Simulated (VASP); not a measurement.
Here is a VASP 6.6.1 calculation.

File INCAR:

```
PREC     = Accurate       # precision mode
ENCUT    = 400            # plane-wave cutoff, eV
EDIFF    = 1E-6           # SCF threshold, eV
ISMEAR   = 0              # smearing method
SIGMA    = 0.1            # smearing width, eV
LREAL    = F              # projectors in reciprocal space
LASPH    = T              # aspherical terms in the spheres
NELM     = 120            # most SCF steps
ALGO     = Normal         # electronic algorithm
ISIF     = 2              # what is computed and relaxed
LWAVE    = F              # write WAVECAR
LCHARG   = F              # write CHGCAR
GGA      = PE             # functional
NBANDS   = 16             # bands
GGA_COMPAT= F
```

KPOINTS

```
Automatic mesh
0
Gamma
  6 6 6
```

The input POSCAR:

```
Rb
1.0
    0.0000000000      4.1940520433      4.1940520433
    4.1940520433      0.0000000000      4.1940520433
    4.1940520433      4.1940520433      0.0000000000
Rb
2
Direct
    0.2500000000      0.2500000000      0.2500000000
    0.7500000000      0.7500000000      0.7500000000
```

Potentials or basis: VASP PAW PBE potentials, release 64 (Rb_sv).

Launch:

```sh
$ cat potpaw_PBE.64/Rb_sv/POTCAR > POTCAR
$ mpirun -np 1 vasp_std > vasp.out
```

**Question.** Estimate the band gap on the k mesh.

**Answer.** Zero (bands 9 and 10 overlap by 0.62 eV).

**Question.** Estimate the pressure.

**Answer.** 1.1 GPa.

Cost: the PBE single point behind this (2 atoms in its input) took 33 s (wall time) on one MPI rank of Intel Xeon 8259CL. The host was shared with other jobs, which can slow a run.
